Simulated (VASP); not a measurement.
A run of VASP 6.6.1:

INCAR

```
SYSTEM = W3C4
PREC = Accurate
ENCUT = 520
EDIFF = 1E-6
ISMEAR = -1
SIGMA = 0.1
LREAL = .False.
LASPH = .True.
NELM = 120
ALGO = Normal
ISIF = 2
LWAVE = .False.
LCHARG = .True.
GGA = PS
LELF = .True.
LVHAR = .True.
NBANDS = 38
GGA_COMPAT = .False.
```

File KPOINTS:

```
regular mesh
0
Gamma
  2 4 2
  0 0 0
```

The input POSCAR:

```
W3C4
1.0
    5.8130000000      0.0000000000      0.0000000000
   -1.4532500000      2.5171030000      0.0000000000
    0.0000000000      0.0000000000      5.6732000000
C W
4 3
Direct
    0.3333333002      0.3333332009      0.2500000000
    0.3333333002      0.3333332009      0.7500000000
    0.8333333002      0.3333332009      0.2500000000
    0.8333333002      0.3333332009      0.7500000000
   -0.0043906545     -0.0043907619      0.5000000000
    0.5000000000      0.0000000000      0.0000000000
    0.5000000000      0.0000000000      0.5000000000
```

Potentials or basis: VASP PAW PBE potentials, release 64 (C, W_sv).

Run with:

```sh
$ cat potpaw_PBE.64/C/POTCAR potpaw_PBE.64/W_sv/POTCAR > POTCAR
$ mpirun -np 1 vasp_std > vasp.out
```

Hardware: 1 thread of Intel Xeon 8481C, with other jobs on the host.

Problem. How long does it take, and how much memory?

Solution. Run time: 32 s on 1 thread of Intel Xeon 8481C, on a shared host, peak memory 0.21 GiB. Counts: scf iterations 16, k points 10.
